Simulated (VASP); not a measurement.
# BP in VASP: single point with PBE+D3(BJ)

Aim: the single point of BP with PBE+D3(BJ).

Program: VASP 6.6.1. These are calculated values, not measurements. Logs are shortened: lines on timing, memory, paths and dates and some standing lists are left out, and cuts for length are marked.

### Step 1. The cell of the first run

The cell holds a slab with vacuum, 2 atoms: a = 3.259 Å, b = 3.259 Å, c = 21.320 Å, α = 90.00°, β = 90.00°, γ = 120.00°.

### Step 2. Single point, PBE+D3(BJ)

INCAR

```
PREC     = Accurate       # precision mode
ENCUT    = 420            # plane-wave cutoff, eV
EDIFF    = 1E-6           # SCF threshold, eV
ISMEAR   = 0              # smearing method
SIGMA    = 0.04           # smearing width, eV
LREAL    = False          # projectors in reciprocal space
LASPH    = True           # aspherical terms in the spheres
NELM     = 120            # most SCF steps
ALGO     = Normal         # electronic algorithm
ISIF     = 2              # what is computed and relaxed
LWAVE    = False          # write WAVECAR
LCHARG   = False          # write CHGCAR
LDIPOL   = True         
IDIPOL   = 3            
DIPOL    = 0.5 0.5 0.646
GGA      = PE             # functional
IVDW     = 12             # dispersion correction
NBANDS   = 11             # bands
GGA_COMPAT= False        
NELMDL   = -8
```

KPOINTS

```
Automatic mesh
0
Gamma
  12 12 1
```

POSCAR

```
BP
1.0
    3.2586927542      0.0000000000      0.0000000000
   -1.6293463771      2.8221107082      0.0000000000
    0.0000000000      0.0000000000     21.3200000000
B P
1 1
Direct
    0.3333333333      0.6666666667      0.6467158624
    0.0000000000      0.0000000000      0.6456179128
```

Potentials or basis: VASP PAW PBE potentials, release 64 (B, P).

Run with:

```bash
$ cat potpaw_PBE.64/B/POTCAR potpaw_PBE.64/P/POTCAR > POTCAR
$ mpirun -np 1 vasp_std > vasp.out
```

OUTCAR:

```text
PREC = Accurate
   ENCUT = 420
   EDIFF = 1E-6
   ISMEAR = 0
   LREAL = False
   LASPH = True
   NELM = 120
   ISIF = 2
   GGA = PE
   IVDW = 12
   NELMDL = -8
 IVDW          = 12

 ion  position               nearest neighbor table
   1  0.333  0.667  0.647-   2 1.88   2 1.88   2 1.88
   2  0.000  0.000  0.646-   1 1.88   1 1.88   1 1.88

  LATTYP: Found a hexagonal cell.
 ALAT       =     3.2586927542
 C/A-ratio  =     6.5425008149

  Lattice vectors:

 A1 = (   3.2586927542,   0.0000000000,   0.0000000000)
 A2 = (  -1.6293463771,   2.8221107082,   0.0000000000)
 A3 = (   0.0000000000,   0.0000000000,  21.3200000000)

Analysis of symmetry for initial positions (statically):
=====================================================================
 Subroutine PRICEL returns:
 Original cell was already a primitive cell.

 Routine SETGRP: Setting up the symmetry group for a
 hexagonal supercell.

 Subroutine GETGRP returns: Found  6 space group operations
 (whereof  6 operations were pure point group operations)
 out of a pool of 24 trial point group operations.

The static configuration has the point symmetry C_3v.

Analysis of symmetry for dynamics (positions and initial velocities):
=====================================================================
 Subroutine PRICEL returns:
 Original cell was already a primitive cell.

 Routine SETGRP: Setting up the symmetry group for a
 hexagonal supercell.

 Subroutine GETGRP returns: Found  6 space group operations
 (whereof  6 operations were pure point group operations)
 out of a pool of 24 trial point group operations.

The dynamic configuration has the point symmetry C_3v.

 Subroutine INISYM returns: Found  6 space group operations
 (whereof  6 operations are pure point group operations),
 and found     1 'primitive' translations

----------------------------------------------------------------------------------------

                                     Primitive cell

  volume of cell :     196.0671

  direct lattice vectors                    reciprocal lattice vectors
     3.258692754  0.000000000  0.000000000     0.306871520  0.177172355  0.000000000
    -1.629346377  2.822110708  0.000000000     0.000000000  0.354344710  0.000000000
     0.000000000  0.000000000 21.320000000     0.000000000  0.000000000  0.046904315

  length of vectors
     3.258692754  3.258692754 21.320000000     0.354344710  0.354344710  0.046904315

  position of ions in fractional coordinates (direct lattice)
     0.333333333  0.666666667  0.646715862
     0.000000000  0.000000000  0.645617913

  ion indices of the primitive-cell ions
   primitive index   ion index
                 1           1
                 2           2

----------------------------------------------------------------------------------------

 KPOINTS: Automatic mesh

Automatic generation of k-mesh.
 Grid dimensions read from file:
 generate k-points for:   12   12    1

 Generating k-lattice:

  Cartesian coordinates                     Fractional coordinates (reciprocal lattice)
     0.025572627  0.014764363  0.000000000     0.083333333  0.000000000  0.000000000
     0.000000000  0.029528726  0.000000000     0.000000000  0.083333333  0.000000000
     0.000000000  0.000000000  0.046904315     0.000000000  0.000000000  1.000000000

  Length of vectors
     0.029528726  0.029528726  0.046904315

  Shift w.r.t. Gamma in fractional coordinates (k-lattice)
     0.000000000  0.000000000  0.000000000

 Subroutine IBZKPT returns following result:
 ===========================================

 Found     19 irreducible k-points:

 Following reciprocal coordinates:
            Coordinates               Weight
  0.000000  0.000000  0.000000      1.000000
  0.083333 -0.000000  0.000000      6.000000
  0.166667 -0.000000  0.000000      6.000000
  0.250000 -0.000000  0.000000      6.000000
  0.333333 -0.000000  0.000000      6.000000
  0.416667  0.000000  0.000000      6.000000
[... 11 lines left out ...]
  0.333333  0.250000  0.000000     12.000000
  0.333333  0.333333  0.000000      2.000000
   k-points           NKPTS =     19   k-points in BZ     NKDIM =     19   number of bands    NBANDS=     11
   number of dos      NEDOS =    301   number of ions     NIONS =      2
   total plane-waves  NPLWV =  82944
   dimension x,y,z NGX =    24 NGY =   24 NGZ =  144
   dimension x,y,z NGXF=    48 NGYF=   48 NGZF=  288
   ions per type =               1   1
   NGX,Y,Z   is equivalent  to a cutoff of  12.24, 12.24, 11.23 a.u.
   NGXF,Y,Z  is equivalent  to a cutoff of  24.49, 24.49, 22.46 a.u.
 SYSTEM =  unknown system
   PREC   = accura    normal or accurate (medium, high low for compatibility)
   ISTART =      0    job   : 0-new  1-cont  2-samecut
   ICHARG =      2    charge: 1-file 2-atom 10-const
   ISPIN  =      1    spin polarized calculation?
   LNONCOLLINEAR =      F non collinear calculations
   LSORBIT =      F    spin-orbit coupling
   LASPH  =      T    aspherical Exc in radial PAW
   ENCUT  =  420.0 eV  30.87 Ry    5.56 a.u.   5.45  5.45 35.63*2*pi/ulx,y,z
   NELM   =    120;   NELMIN=  2; NELMDL= -8     # of ELM steps
   EDIFF  = 0.1E-05   stopping-criterion for ELM
   LREAL  =      F    real-space projection
   EDIFFG = 0.1E-04   stopping-criterion for IOM
   NSW    =      0    number of steps for IOM
   IBRION =     -1    ionic relax: 0-MD 1-quasi-New 2-CG
   NFREE  =      0    steps in history (QN), initial steepest desc. (CG)
   ISIF   =      2    stress and relaxation
   ISYM   =      2    0-nonsym 1-usesym 2-fastsym
   POTIM  = 0.5000    time-step for ionic-motion
   TEBEG  =    0.0;   TEEND  =   0.0 temperature during run
   PSTRESS=    0.0 pullay stress
   NELECT =       8.0000    total number of electrons
   NUPDOWN=      -1.0000    fix difference up-down
   EMIN   =  10.00;   EMAX   =-10.00  energy-range for DOS
   EFERMI =   0.00;   METHOD = LEGACY
   ISMEAR =     0;   SIGMA  =   0.04  broadening in eV -4-tet -1-fermi 0-gaus
   EFERMI_NEDOS =   21; number of points for ismear=-14 and -15
   IALGO  =     38    algorithm
   IMIX   =      4    mixing-type and parameters
     AMIX     =   0.40;   BMIX     =  1.00
     AMIX_MAG =   1.60;   BMIX_MAG =  1.00
  volume/ion in A,a.u.               =      98.03       661.56
  Fermi-wavevector in a.u.,A,eV,Ry     =   0.563599  1.065047  4.321801  0.317643
  Thomas-Fermi vector in A             =   1.600807
   LORBIT       =      0    0 simple, 1 ext, 2 COOP (PROOUT), +10 PAW based schemes
   GGA     = PE    functional components
   LHFCALC =     F    Hartree Fock is set to
   AEXX    =    0.0000 exact exchange contribution
   IVDW    =    12    specifies the selected vdW correction
   LEPSILON=     F    determine dielectric tensor
   LRPA    =     F    only Hartree local field effects (RPA)
 non-spin polarized calculation
 Gauss-broadening in eV      SIGMA  =   0.04
  energy-cutoff  :      420.00
  volume of cell :      196.07
 maximum number of plane-waves:      3899
 NGX is ok and might be reduce to    24
   NGX = 11   NGY = 11   NGZ = 71

 dipolmoment           0.000000      0.000000     -0.000000 electrons x Angstroem

 number of electron       8.0000000 magnetization

 dipolmoment           0.000000      0.000000      0.000325 electrons x Angstroem

 Free energy of the ion-electron system (eV)
  ---------------------------------------------------
  ext. energy  EPLUGINS =         0.00000000
  ---------------------------------------------------
  free energy    TOTEN  =       -12.15009736 eV

  energy without entropy =      -12.15009736  energy(sigma->0) =      -12.15009736

 E-fermi :  -3.5197     XC(G=0):  -2.0137

 val. band max:       -3.7182874786   @ k =   0.3333   0.3333   0.0000
 cond. band min:      -2.7689018352   @ k =   0.3333   0.3333   0.0000
 fundamental gap:      0.9493856434
 Fermi energy:        -3.5197350492

 k-point     1 :       0.0000    0.0000    0.0000
  band No.  band energies     occupation
      1     -17.1603      2.00000
      2      -7.6675      2.00000
      3      -5.3721      2.00000
      4      -5.3721      2.00000
      5       0.1338      0.00000
      6       0.8428      0.00000
      7       0.8428      0.00000
      8       1.2643      0.00000
      9       1.3816      0.00000
     10       1.5742      0.00000
     11       2.4145      0.00000

 k-point     2 :       0.0833   -0.0000    0.0000
  band No.  band energies     occupation
      1     -17.0582      2.00000
      2      -7.5570      2.00000
      3      -5.9082      2.00000
      4      -5.5676      2.00000
      5       0.2397      0.00000
      6       0.6394      0.00000
      7       1.2574      0.00000
      8       1.3926      0.00000
      9       1.6556      0.00000
     10       1.9972      0.00000
     11       2.5431      0.00000

 k-point     3 :       0.1667   -0.0000    0.0000
  band No.  band energies     occupation
      1     -16.7551      2.00000
      2      -7.2283      2.00000
      3      -7.1551      2.00000
      4      -6.0207      2.00000
      5       0.1333      0.00000
      6       0.7000      0.00000
      7       1.7739      0.00000
      8       2.0573      0.00000
      9       2.3627      0.00000
     10       2.7825      0.00000
     11       2.9518      0.00000

 k-point     4 :       0.2500   -0.0000    0.0000
  band No.  band energies     occupation
      1     -16.2619      2.00000
      2      -8.6316      2.00000
      3      -6.6918      2.00000
      4      -6.5182      2.00000
      5      -0.2997      0.00000
      6       1.2187      0.00000
      7       1.3605      0.00000
      8       2.4249      0.00000
      9       2.7125      0.00000
     10       3.5752      0.00000
     11       3.7915      0.00000

 k-point     5 :       0.3333   -0.0000    0.0000
  band No.  band energies     occupation
      1     -15.6090      2.00000
      2     -10.0768      2.00000
      3      -6.9298      2.00000
      4      -5.9757      2.00000
      5      -0.6726      0.00000
      6      -0.2441      0.00000
      7       2.1637      0.00000
      8       3.3088      0.00000
      9       3.6260      0.00000
     10       4.4661      0.00000
     11       4.6803      0.00000
[... 141 lines left out ...]
 k-point    16 :       0.4167    0.1667    0.0000
  band No.  band energies     occupation
      1     -14.2626      2.00000
      2     -11.6809      2.00000
      3      -8.5867      2.00000
      4      -4.3843      2.00000
      5      -2.2970      0.00000
      6       0.9568      0.00000
      7       3.8184      0.00000
      8       4.2885      0.00000
      9       5.3339      0.00000
     10       6.2706      0.00000
     11       6.5557      0.00000

 k-point    17 :       0.2500    0.2500    0.0000
  band No.  band energies     occupation
      1     -14.6853      2.00000
      2     -10.8201      2.00000
      3      -8.9333      2.00000
      4      -4.9150      2.00000
      5      -1.4930      0.00000
      6       2.2877      0.00000
      7       3.3270      0.00000
      8       3.4861      0.00000
      9       3.9309      0.00000
     10       4.9752      0.00000
     11       5.0706      0.00000

 k-point    18 :       0.3333    0.2500    0.0000
  band No.  band energies     occupation
      1     -14.1267      2.00000
      2     -11.4333      2.00000
      3      -9.3756      2.00000
      4      -4.1713      2.00000
      5      -2.3471      0.00000
      6       2.5693      0.00000
      7       3.0565      0.00000
      8       4.2349      0.00000
      9       5.1973      0.00000
     10       6.1644      0.00000
     11       6.3580      0.00000

 k-point    19 :       0.3333    0.3333    0.0000
  band No.  band energies     occupation
      1     -13.8903      2.00000
      2     -11.5125      2.00000
      3      -9.7698      2.00000
      4      -3.7183      2.00000
      5      -2.7689      0.00000
      6       2.7186      0.00000
      7       3.4110      0.00000
      8       4.6707      0.00000
      9       5.5611      0.00000
     10       6.7185      0.00000
     11       6.7749      0.00000

------------------------ aborting loop because EDIFF is reached ----------------------------------------

 vacuum level on the upper side and lower side of the slab       (xc-potential included)        -0.120        -0.124

 Edisp (eV)   -0.24867

 E8    (eV) :    -0.0979

  FORCE on cell =-STRESS in cart. coord.  units (eV):
  Direction    XX          YY          ZZ          XY          YZ          ZX
  --------------------------------------------------------------------------------------
  -------------------------------------------------------------------------------------
  Total      -1.67626    -1.67626    -0.00609     0.00000     0.00000     0.00000
  in kB     -13.69771   -13.69771    -0.04973     0.00000     0.00000     0.00000
  external pressure =       -9.15 kB  Pullay stress =        0.00 kB

 VOLUME and BASIS-vectors are now :
 -----------------------------------------------------------------------------
  energy-cutoff  :      420.00
  volume of cell :      196.07
      direct lattice vectors                 reciprocal lattice vectors
     3.258692754  0.000000000  0.000000000     0.306871520  0.177172355  0.000000000
    -1.629346377  2.822110708  0.000000000     0.000000000  0.354344710  0.000000000
     0.000000000  0.000000000 21.320000000     0.000000000  0.000000000  0.046904315

 POSITION                                       TOTAL-FORCE (eV/Angst)
 -----------------------------------------------------------------------------------
     -0.00000      1.88141     13.78798        -0.000000      0.000000     -0.066470
      0.00000      0.00000     13.76457         0.000000     -0.000000      0.066470
 -----------------------------------------------------------------------------------
    total drift:                                0.000000     -0.000000      0.000098

  FREE ENERGIE OF THE ION-ELECTRON SYSTEM (eV)
  ---------------------------------------------------
  free  energy   TOTEN  =       -12.3987691569 eV

  energy  without entropy=      -12.3987691569  energy(sigma->0) =      -12.39876916

 vacuum level on the upper side and lower side of the slab         1.346         1.340
```

Run time: 38 s. Hardware: 1 thread of Intel Xeon 8481C, shared host; peak memory 0.28 GiB.

Results:

| Property | Result |
| --- | --- |
| Free energy | -12.3988 eV |
| Largest force | 0.066 eV/Å |
| Band gap on the k mesh | 0.95 eV |
| Dispersion energy per atom | -0.124 eV |

Forces in eV/Å, atoms in the order of the input:
```
B    0.000  0.000 -0.066
P    0.000  0.000  0.066
```

Levels at points of the mesh, in eV from the valence-band top:
| k point | band 2 | band 3 | band 4 | band 5 | band 6 | band 7 |
| --- | --- | --- | --- | --- | --- | --- |
| (0.00, 0.00, 0.00) | -3.95 | -1.65 | -1.65 | 3.85 | 4.56 | 4.56 |
| (0.50, 0.00, 0.00) | -8.15 | -3.57 | -0.99 | 1.51 | 2.73 | 7.82 |
